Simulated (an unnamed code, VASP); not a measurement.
## One calculation of Ge2Sb3Se, two programs

The input INCAR:

```
ALGO = Normal ; EDIFF = 1E-6
EDIFFG = -0.04 ; ENCUT = 600
GGA = PE ; IBRION = 2
ISIF = 3 ; ISMEAR = 0
LASPH = True ; LCHARG = False
LREAL = False ; LWAVE = False
NELM = 100 ; NSW = 90
PREC = Accurate ; SIGMA = 0.1
```

KPOINTS

```
k-points
0
Gamma
  4 4 2
```

File POSCAR:

```
Ge2Sb3Se
1.0
    4.3196536000      0.0000000000      0.0000000000
    0.0000000000      4.3196536000      0.0000000000
    0.0000000000      0.0000000000      8.0842884100
Ge Sb Se
2 3 1
Direct
    0.0000000000      0.5000000000      0.5000000000
    0.5000000000      0.0000000000      0.5000000000
    0.5000000000      0.5000000000      0.5000000000
    0.0000000000      0.5000000000      0.0000000000
    0.5000000000      0.0000000000      0.0000000000
    0.5000000000      0.5000000000      0.0000000000
```

Input for the unnamed code:

```yaml
crystal:
  lattice:
    - [4.3196536, 0.0, 0.0]
    - [0.0, 4.3196536, 0.0]
    - [0.0, 0.0, 8.08428841]
  atoms:
    - { symbol: Ge, position: [0.0, 0.5, 0.5] }
    - { symbol: Ge, position: [0.5, 0.0, 0.5] }
    - { symbol: Sb, position: [0.5, 0.5, 0.5] }
    - { symbol: Sb, position: [0.0, 0.5, 0.0] }
    - { symbol: Sb, position: [0.5, 0.0, 0.0] }
    - { symbol: Se, position: [0.5, 0.5, 0.0] }
basis:
  ecutwfc: 420
kpoints:
  mp_grid: { grid: [4, 4, 2] }
hamiltonian:
  xc: pbe
scf:
  occupations: { method: gaussian, width: 0.1 }
  lower_state_search: "off"
output:
  forces: true
  stress: true
  eigenvalues: true
relax:
  adjacent_minimum: "off"
  f_tol: 0.04
  max_steps: 70
  cell: { stress_tol: 0.4 }
```

Alike in both runs: task relaxation of cell and atoms; functional PBE; k mesh 4 × 4 × 2; occupations gaussian, width 0.1 eV; no spin polarisation.

|  | VASP | unnamed code |
| --- | --- | --- |
| version | VASP 6.6.1 | unnamed code |
| potentials or method | VASP PAW PBE potentials, release 64 (Ge_d, Sb, Se), cutoff 600 eV | scalar-relativistic, plane waves, PAW |
| valence electrons in the cell | 49 | 89 |

|  | VASP | unnamed code | unnamed code less VASP |
| --- | --- | --- | --- |
| gap on the k mesh at the Fermi level, each at its own relaxed structure (eV) | none | none | - |
| relaxed volume (Å³/atom) | 30.92 | 30.91 | -0.018 |
| relaxed length of the cell vector where the two differ most in proportion (Å) | 5.647 | 5.645 | -0.0021 |

A gap of «none» marks a metal or a gap that the smearing closes. VASP's potentials hold 49 valence electrons a cell and the unnamed code's 89, so a difference there can come from the potentials and not from the codes.

The k mesh is coarse, so the values compare programs but aren't converged. Spin-orbit coupling is off throughout. Noted on VASP's run: the volume moved by over 15 %.

Time and hardware:

|  | unnamed code | VASP |
| --- | --- | --- |
| wall time | 267 s | not given |
| run on | 1 thread | 1 core |
| processor | Intel Xeon at 2.5 GHz (Skylake/Cascade Lake) | Intel Xeon 8259CL |
| launch command | `dft run input.yaml --threads 1 --pin off --max-ram 2560MiB --backend cpu --events-out ev --progress --plain --runs-dir out` | `mpirun -np 1 vasp_std > vasp.out` |

Each time is that of a single run on a host shared with other jobs, which can slow it. The unnamed code's time covers its whole relaxation, of 17 steps. The unnamed code was a development build.
